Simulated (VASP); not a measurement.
# Li in VASP: single point with PBE

Aim: the single point of Li with PBE.

Program: VASP 6.6.1. These are calculated values, not measurements. Logs are shortened: lines on timing, memory, paths and dates and some standing lists are left out, and cuts for length are marked.

## 1. The cell of the first run

The cell holds a sublattice, 1 atom: a = 3.989 Å, b = 3.989 Å, c = 3.989 Å, α = 90.00°, β = 90.00°, γ = 90.00°.

## 2. Single point, PBE

INCAR

```
SYSTEM = Li
PREC = Accurate
ENCUT = 650
EDIFF = 1E-6
ISMEAR = 0
SIGMA = 0.1
LREAL = .False.
LASPH = .True.
NELM = 120
ALGO = Normal
ISIF = 2
LWAVE = .False.
LCHARG = .True.
GGA = PE
LELF = .True.
LVHAR = .True.
NBANDS = 8
GGA_COMPAT = .False.
```

KPOINTS

```
Automatic mesh
0
Gamma
  6 6 6
  0 0 0
```

POSCAR

```
Li
1.0
    3.9885816400      0.0000000000      0.0000000000
    0.0000000000      3.9885816400      0.0000000000
    0.0000000000      0.0000000000      3.9885816400
Li
1
Direct
    0.5000000000      0.5000000000      0.5000000000
```

Potentials or basis: VASP PAW PBE potentials, release 64 (Li_sv).

The run is started by

```
cat potpaw_PBE.64/Li_sv/POTCAR > POTCAR
mpirun -np 1 vasp_std > vasp.out
```

OUTCAR:

```text
SYSTEM = Li
   PREC = Accurate
   ENCUT = 650
   EDIFF = 1E-6
   ISMEAR = 0
   LREAL = .False.
   LASPH = .True.
   NELM = 120
   ISIF = 2
   GGA = PE

 ion  position               nearest neighbor table
   1  0.500  0.500  0.500-

  LATTYP: Found a simple cubic cell.
 ALAT       =     3.9885816400

  Lattice vectors:

 A1 = (   3.9885816400,   0.0000000000,   0.0000000000)
 A2 = (   0.0000000000,   3.9885816400,   0.0000000000)
 A3 = (   0.0000000000,   0.0000000000,   3.9885816400)

Analysis of symmetry for initial positions (statically):
=====================================================================
 Subroutine PRICEL returns:
 Original cell was already a primitive cell.

 Routine SETGRP: Setting up the symmetry group for a
 simple cubic supercell.

 Subroutine GETGRP returns: Found 48 space group operations
 (whereof 48 operations were pure point group operations)
 out of a pool of 48 trial point group operations.

The static configuration has the point symmetry O_h .

Analysis of symmetry for dynamics (positions and initial velocities):
=====================================================================
 Subroutine PRICEL returns:
 Original cell was already a primitive cell.

 Routine SETGRP: Setting up the symmetry group for a
 simple cubic supercell.

 Subroutine GETGRP returns: Found 48 space group operations
 (whereof 48 operations were pure point group operations)
 out of a pool of 48 trial point group operations.

The dynamic configuration has the point symmetry O_h .

 Subroutine INISYM returns: Found 48 space group operations
 (whereof 48 operations are pure point group operations),
 and found     1 'primitive' translations

----------------------------------------------------------------------------------------

                                     Primitive cell

  volume of cell :      63.4535

  direct lattice vectors                    reciprocal lattice vectors
     3.988581640  0.000000000  0.000000000     0.250715691  0.000000000  0.000000000
     0.000000000  3.988581640  0.000000000     0.000000000  0.250715691  0.000000000
     0.000000000  0.000000000  3.988581640     0.000000000  0.000000000  0.250715691

  length of vectors
     3.988581640  3.988581640  3.988581640     0.250715691  0.250715691  0.250715691

  position of ions in fractional coordinates (direct lattice)
     0.500000000  0.500000000  0.500000000

  ion indices of the primitive-cell ions
   primitive index   ion index
                 1           1

----------------------------------------------------------------------------------------

 KPOINTS: Automatic mesh

Automatic generation of k-mesh.
 Grid dimensions read from file:
 generate k-points for:    6    6    6

 Generating k-lattice:

  Cartesian coordinates                     Fractional coordinates (reciprocal lattice)
     0.041785948  0.000000000  0.000000000     0.166666667  0.000000000  0.000000000
     0.000000000  0.041785948  0.000000000     0.000000000  0.166666667  0.000000000
     0.000000000  0.000000000  0.041785948     0.000000000  0.000000000  0.166666667

  Length of vectors
     0.041785948  0.041785948  0.041785948

  Shift w.r.t. Gamma in fractional coordinates (k-lattice)
     0.000000000  0.000000000  0.000000000

 Subroutine IBZKPT returns following result:
 ===========================================

 Found     20 irreducible k-points:

 Following reciprocal coordinates:
            Coordinates               Weight
  0.000000  0.000000  0.000000      1.000000
  0.166667  0.000000  0.000000      6.000000
  0.333333  0.000000  0.000000      6.000000
  0.500000  0.000000  0.000000      3.000000
  0.166667  0.166667  0.000000     12.000000
  0.333333  0.166667  0.000000     24.000000
[... 12 lines left out ...]
  0.500000  0.500000  0.333333      6.000000
  0.500000  0.500000  0.500000      1.000000
   k-points           NKPTS =     20   k-points in BZ     NKDIM =     20   number of bands    NBANDS=      8
   number of dos      NEDOS =    301   number of ions     NIONS =      1
   total plane-waves  NPLWV =  46656
   dimension x,y,z NGX =    36 NGY =   36 NGZ =   36
   dimension x,y,z NGXF=    72 NGYF=   72 NGZF=   72
   ions per type =               1
   NGX,Y,Z   is equivalent  to a cutoff of  15.00, 15.00, 15.00 a.u.
   NGXF,Y,Z  is equivalent  to a cutoff of  30.01, 30.01, 30.01 a.u.
 SYSTEM =  Li
   PREC   = accura    normal or accurate (medium, high low for compatibility)
   ISTART =      0    job   : 0-new  1-cont  2-samecut
   ICHARG =      2    charge: 1-file 2-atom 10-const
   ISPIN  =      1    spin polarized calculation?
   LNONCOLLINEAR =      F non collinear calculations
   LSORBIT =      F    spin-orbit coupling
   LASPH  =      T    aspherical Exc in radial PAW
   ENCUT  =  650.0 eV  47.77 Ry    6.91 a.u.   8.29  8.29  8.29*2*pi/ulx,y,z
   NELM   =    120;   NELMIN=  2; NELMDL= -5     # of ELM steps
   EDIFF  = 0.1E-05   stopping-criterion for ELM
   LREAL  =      F    real-space projection
   EDIFFG = 0.1E-04   stopping-criterion for IOM
   NSW    =      0    number of steps for IOM
   IBRION =     -1    ionic relax: 0-MD 1-quasi-New 2-CG
   NFREE  =      0    steps in history (QN), initial steepest desc. (CG)
   ISIF   =      2    stress and relaxation
   ISYM   =      2    0-nonsym 1-usesym 2-fastsym
   POTIM  = 0.5000    time-step for ionic-motion
   TEBEG  =    0.0;   TEEND  =   0.0 temperature during run
   PSTRESS=    0.0 pullay stress
   NELECT =       3.0000    total number of electrons
   NUPDOWN=      -1.0000    fix difference up-down
   EMIN   =  10.00;   EMAX   =-10.00  energy-range for DOS
   EFERMI =   0.00;   METHOD = LEGACY
   ISMEAR =     0;   SIGMA  =   0.10  broadening in eV -4-tet -1-fermi 0-gaus
   EFERMI_NEDOS =   21; number of points for ismear=-14 and -15
   IALGO  =     38    algorithm
   IMIX   =      4    mixing-type and parameters
     AMIX     =   0.40;   BMIX     =  1.00
     AMIX_MAG =   1.60;   BMIX_MAG =  1.00
  volume/ion in A,a.u.               =      63.45       428.21
  Fermi-wavevector in a.u.,A,eV,Ry     =   0.591966  1.118654  4.767805  0.350424
  Thomas-Fermi vector in A             =   1.640598
   LORBIT       =      0    0 simple, 1 ext, 2 COOP (PROOUT), +10 PAW based schemes
   GGA     = PE    functional components
   LHFCALC =     F    Hartree Fock is set to
   AEXX    =    0.0000 exact exchange contribution
   IVDW    =     0    specifies the selected vdW correction
   LEPSILON=     F    determine dielectric tensor
   LRPA    =     F    only Hartree local field effects (RPA)
 non-spin polarized calculation
 Gauss-broadening in eV      SIGMA  =   0.10
  energy-cutoff  :      650.00
  volume of cell :       63.45
 maximum number of plane-waves:      2417
 NGX is ok and might be reduce to    36
   NGX = 17   NGY = 17   NGZ = 17

 number of electron       2.9999995 magnetization

 Free energy of the ion-electron system (eV)
  ---------------------------------------------------
  ext. energy  EPLUGINS =         0.00000000
  ---------------------------------------------------
  free energy    TOTEN  =        -1.16461988 eV

  energy without entropy =       -1.15685576  energy(sigma->0) =       -1.16073782

 E-fermi :  -1.3699     XC(G=0):  -4.7572

 val. band max:       -1.3730841167   @ k =   0.3333   0.3333   0.1667
 cond. band min:      -1.3335156350   @ k =   0.5000   0.0000   0.0000
 fundamental gap:      0.0395684817
 Fermi energy:        -1.3699083306

 k-point     1 :       0.0000    0.0000    0.0000
  band No.  band energies     occupation
      1     -49.9752      2.00000
      2      -3.4514      2.00000
      3       4.0183      0.00000
      4       4.0183      0.00000
      5       4.0183      0.00000
      6       5.6962      0.00000
      7       5.6962      0.00000
      8       7.1809      0.00000

 k-point     2 :       0.1667    0.0000    0.0000
  band No.  band energies     occupation
      1     -49.9752      2.00000
      2      -3.2180      2.00000
      3       2.2687      0.00000
      4       4.2167      0.00000
      5       4.2167      0.00000
      6       5.9463      0.00000
      7       6.8950      0.00000
      8       8.0411      0.00000

 k-point     3 :       0.3333    0.0000    0.0000
  band No.  band energies     occupation
      1     -49.9751      2.00000
      2      -2.5181      2.00000
      3       0.2553      0.00000
      4       4.7280      0.00000
      5       4.7280      0.00000
      6       6.6699      0.00000
      7       7.1978      0.00000
      8       9.2828      0.00000

 k-point     4 :       0.5000    0.0000    0.0000
  band No.  band energies     occupation
      1     -49.9751      2.00000
      2      -1.3792      1.10450
      3      -1.3335      0.60678
      4       5.0972      0.00000
      5       5.0972      0.00000
      6       7.3191      0.00000
      7       7.4351      0.00000
      8       8.4305      0.00000

 k-point     5 :       0.1667    0.1667    0.0000
  band No.  band energies     occupation
      1     -49.9752      2.00000
      2      -2.9848      2.00000
      3       2.1992      0.00000
      4       2.8406      0.00000
      5       4.4123      0.00000
      6       6.6593      0.00000
      7       7.6255      0.00000
      8       8.3810      0.00000

 k-point     6 :       0.3333    0.1667    0.0000
  band No.  band energies     occupation
      1     -49.9750      2.00000
      2      -2.2873      2.00000
      3       0.4555      0.00000
      4       3.2177      0.00000
      5       4.9136      0.00000
      6       6.2123      0.00000
      7       7.5573      0.00000
      8       9.2745      0.00000

 k-point     7 :       0.5000    0.1667    0.0000
  band No.  band energies     occupation
      1     -49.9750      2.00000
      2      -1.1378      0.00103
      3      -1.1275      0.00061
      4       3.7929      0.00000
      5       5.2714      0.00000
      6       5.3315      0.00000
      7       8.3128      0.00000
      8       8.5598      0.00000

 k-point     8 :       0.3333    0.3333    0.0000
  band No.  band energies     occupation
      1     -49.9750      2.00000
      2      -1.6006      1.99890
      3       0.7104      0.00000
      4       1.6981      0.00000
      5       4.3125      0.00000
      6       5.3802      0.00000
      7       8.2151      0.00000
      8       9.8778      0.00000

 k-point     9 :       0.5000    0.3333    0.0000
  band No.  band energies     occupation
      1     -49.9749      2.00000
      2      -0.5215      0.00000
      3      -0.4530      0.00000
      4       2.0703      0.00000
      5       3.1412      0.00000
      6       5.6998      0.00000
      7       8.9625      0.00000
      8       9.3003      0.00000

 k-point    10 :       0.5000    0.5000    0.0000
  band No.  band energies     occupation
      1     -49.9750      2.00000
      2       0.2051      0.00000
      3       0.2051      0.00000
      4       0.9505      0.00000
      5       1.9725      0.00000
      6       5.9816      0.00000
      7       9.5765      0.00000
      8       9.5765      0.00000
[... 34 lines left out ...]
 k-point    14 :       0.3333    0.3333    0.1667
  band No.  band energies     occupation
      1     -49.9749      2.00000
      2      -1.3731      1.03582
      3       0.9379      0.00000
      4       1.8024      0.00000
      5       4.0340      0.00000
      6       4.8312      0.00000
      7       7.1146      0.00000
      8       7.6162      0.00000

 k-point    15 :       0.5000    0.3333    0.1667
  band No.  band energies     occupation
      1     -49.9749      2.00000
      2      -0.3143      0.00000
      3      -0.2159      0.00000
      4       2.1628      0.00000
      5       3.3824      0.00000
      6       4.8802      0.00000
      7       6.4044      0.00000
      8       7.9451      0.00000

 k-point    16 :       0.5000    0.5000    0.1667
  band No.  band energies     occupation
      1     -49.9749      2.00000
      2       0.4338      0.00000
      3       0.4338      0.00000
      4       1.0699      0.00000
      5       2.2299      0.00000
      6       5.3065      0.00000
      7       7.1235      0.00000
      8       7.1235      0.00000

 k-point    17 :       0.3333    0.3333    0.3333
  band No.  band energies     occupation
      1     -49.9749      2.00000
      2      -0.7019      0.00000
      3       1.5621      0.00000
      4       1.5621      0.00000
      5       3.2335      0.00000
      6       5.2278      0.00000
      7       5.4811      0.00000
      8       5.4811      0.00000

 k-point    18 :       0.5000    0.3333    0.3333
  band No.  band energies     occupation
      1     -49.9748      2.00000
      2       0.2864      0.00000
      3       0.4495      0.00000
      4       2.0921      0.00000
      5       3.8639      0.00000
      6       4.0021      0.00000
      7       4.4423      0.00000
      8       6.0614      0.00000

 k-point    19 :       0.5000    0.5000    0.3333
  band No.  band energies     occupation
      1     -49.9748      2.00000
      2       1.0622      0.00000
      3       1.0622      0.00000
      4       1.3776      0.00000
      5       2.9899      0.00000
      6       4.2327      0.00000
      7       4.9683      0.00000
      8       4.9683      0.00000

 k-point    20 :       0.5000    0.5000    0.5000
  band No.  band energies     occupation
      1     -49.9746      2.00000
      2       1.5996      0.00000
      3       1.5996      0.00000
      4       1.5996      0.00000
      5       3.7154      0.00000
      6       3.9189      0.00000
      7       3.9189      0.00000
      8       3.9189      0.00000

------------------------ aborting loop because EDIFF is reached ----------------------------------------

  FORCE on cell =-STRESS in cart. coord.  units (eV):
  Direction    XX          YY          ZZ          XY          YZ          ZX
  --------------------------------------------------------------------------------------
  -------------------------------------------------------------------------------------
  Total       -0.8213757     -0.8213757     -0.8213757      0.0000000     -0.0000000     -0.0000000
  in kB      -20.7394372    -20.7394372    -20.7394372      0.0000000     -0.0000000     -0.0000000
  external PRESSURE =     -20.7394372 kB  Pullay stress =       0.0000000 kB

 VOLUME and BASIS-vectors are now :
 -----------------------------------------------------------------------------
  energy-cutoff  :      650.00
  volume of cell :       63.45
      direct lattice vectors                 reciprocal lattice vectors
     3.988581640  0.000000000  0.000000000     0.250715691  0.000000000  0.000000000
     0.000000000  3.988581640  0.000000000     0.000000000  0.250715691  0.000000000
     0.000000000  0.000000000  3.988581640     0.000000000  0.000000000  0.250715691

 POSITION                                       TOTAL-FORCE (eV/Angst)
 -----------------------------------------------------------------------------------
      1.99429      1.99429      1.99429         0.000000      0.000000      0.000000
 -----------------------------------------------------------------------------------
    total drift:                                0.000000      0.000000      0.000000

  FREE ENERGIE OF THE ION-ELECTRON SYSTEM (eV)
  ---------------------------------------------------
  free  energy   TOTEN  =        -1.1646198826 eV

  energy  without entropy=       -1.1568557569  energy(sigma->0) =       -1.16073782
```

It took 18 s on 1 thread of Intel Xeon 8259CL, shared host; peak memory 0.16 GiB.

What came out:

* Free energy: -1.1646 eV
* Pressure: -2.1 GPa
* Band gap on the k mesh: zero (an odd number of electrons rules out a gap without spin polarisation)

Levels at points of the mesh, in eV from the Fermi level:
| k point | band 1 | band 2 | band 3 | band 4 | band 5 | band 6 |
| --- | --- | --- | --- | --- | --- | --- |
| (0.00, 0.00, 0.00) | -48.61 | -2.08 | 5.39 | 5.39 | 5.39 | 7.07 |
| (0.50, 0.00, 0.00) | -48.61 | -0.01 | 0.04 | 6.47 | 6.47 | 8.69 |
| (0.50, 0.50, 0.00) | -48.61 | 1.58 | 1.58 | 2.32 | 3.34 | 7.35 |
| (0.50, 0.50, 0.50) | -48.60 | 2.97 | 2.97 | 2.97 | 5.09 | 5.29 |

The gap in the log of VASP goes by the Fermi energy; the results here count the filled bands.